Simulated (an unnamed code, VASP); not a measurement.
## Ni: VASP beside the unnamed code

```
CELL_PARAMETERS angstrom
0.00000 2.36415 2.36415
2.36415 0.00000 2.36415
2.36415 2.36415 0.00000
ATOMIC_POSITIONS crystal
Ni 0.00000 0.00000 0.00000
Ni 0.50000 0.50000 0.50000
```

Alike in both runs: functional BLYP; k mesh 12 × 12 × 12; occupations fermi-dirac, width 0.05 eV; collinear spin.

The unnamed code relaxed the structure, and its values are those at the end. VASP's run is a single point on that final structure, the one shown.

|  | VASP | unnamed code |
| --- | --- | --- |
| version | VASP 6.6.1 | unnamed code |
| potentials or method | VASP PAW PBE potentials, release 64 (Ni) | plane waves (420 eV) with PAW, scalar-relativistic |
| plane-wave cutoff (eV) | 520 | 420 |
| valence electrons in the cell | 20 | 36 |

```csv
,VASP,unnamed code,unnamed code less VASP
pressure (GPa),0.1,0.0,-0.05
net moment per atom (μB),0.00,0.00,0.000
```

VASP's potentials were made for PBE, not for BLYP. VASP's potentials hold 20 valence electrons a cell and the unnamed code's 36, so a difference there can come from the potentials and not from the codes. The unnamed code's warnings: seeded moment not kept.

How long it took:

|  | VASP | unnamed code |
| --- | --- | --- |
| wall time | not given | 13 s |
| run on | 1 core | 2 threads |
| processor | Intel Xeon 8259CL | Arm Neoverse V2 |
| launch command | `mpirun -np 1 vasp_std > vasp.out` | not recorded |

Each run was timed once on a shared host, so it is rough. The unnamed code's time covers its whole relaxation, of 7 steps. The unnamed code was a development build. These times show the scale of the cost.
